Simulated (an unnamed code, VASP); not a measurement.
**Two plane-wave programs on Y3N**

```
CELL_PARAMETERS angstrom
0.00000 3.22255 3.22255
3.22255 0.00000 3.22255
3.22255 3.22255 0.00000
ATOMIC_POSITIONS crystal
Y 0.25000 0.25000 0.25000
Y 0.75000 0.75000 0.75000
Y 0.50000 0.50000 0.50000
N 0.00000 0.00000 0.00000
```

Alike in both runs: task relaxation of cell and atoms; functional PBE; k mesh 6 × 6 × 6; occupations gaussian, width 0.1 eV; no spin polarisation.

```csv
,VASP,unnamed code
version,VASP 6.6.1,unnamed code
potentials or method,"VASP PAW PBE potentials, release 64 (Y_sv, N)","scalar-relativistic, plane waves, PAW"
plane-wave cutoff (eV),600,420
valence electrons in the cell,38,38
```

```tsv
	VASP	unnamed code	unnamed code less VASP
gap on the k mesh at the Fermi level, each at its own relaxed structure (eV)	none	none	-
relaxed volume (Å³/atom)	23.37	23.32	-0.048
relaxed length of the cell vector where the two differ most in proportion (Å)	5.094	5.091	-0.0035
```

A gap of «none» marks a metal or a gap that the smearing closes.

Noted on VASP's run: the volume moved by over 15 %.

How long it took:

|  | VASP | unnamed code |
| --- | --- | --- |
| wall time | not given | 23 s |
| run on | 1 core | 1 thread |
| processor | Intel Xeon 8259CL | Arm Neoverse N1 |
| launch command | `mpirun -np 1 vasp_std > vasp.out` | `dft run input.yaml --threads 1 --pin off --max-ram 2048MiB --backend cpu --events-out ev --progress --plain --runs-dir out` |

Each time is that of a single run on a shared host, so it is rough. The unnamed code's time covers its whole relaxation, of 7 steps. The unnamed code was a development build.
